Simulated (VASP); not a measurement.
Co, 4 atoms in the cell. It takes space group P6_3/mmc (No. 194, hexagonal). The conventional cell has a = 2.494 Å, b = 2.494 Å, c = 4.030 Å, α = 90.00°, β = 90.00°, γ = 120.00°. Within 3.3 Å of Co (site symmetry -6m2) lie 12 Co at 2.48 to 2.49 Å. 

* Program: VASP 6.6.1
* Task: single point
* Functional: PBE
* Potentials or basis: VASP PAW PBE potentials, release 64 (Co)
* Cutoff: 520 eV
* k mesh: 14 × 8 × 8
* Occupations: gaussian, width 0.05 eV
* Spin: collinear spin, ferromagnetic start
* Starting moments: [1.5, 1.5, 1.5, 1.5] μB
* Dipole correction: no
* Further INCAR settings: ALGO = Fast; EDIFF = 1e-06; NBANDS = 30

Potentials or basis: VASP PAW PBE potentials, release 64 (Co).

Command:

```bash
$ cat potpaw_PBE.64/Co/POTCAR > POTCAR
$ mpirun -np 1 vasp_std > vasp.out
```

Hardware: 1 thread of Intel Xeon 8259CL (shared host).

Question: Estimate the wall time of this run.

Answer: It took 8.1 min on 1 thread of Intel Xeon 8259CL, with other jobs on the host, peak memory 0.42 GiB. Counts: scf iterations 15, k points 200.
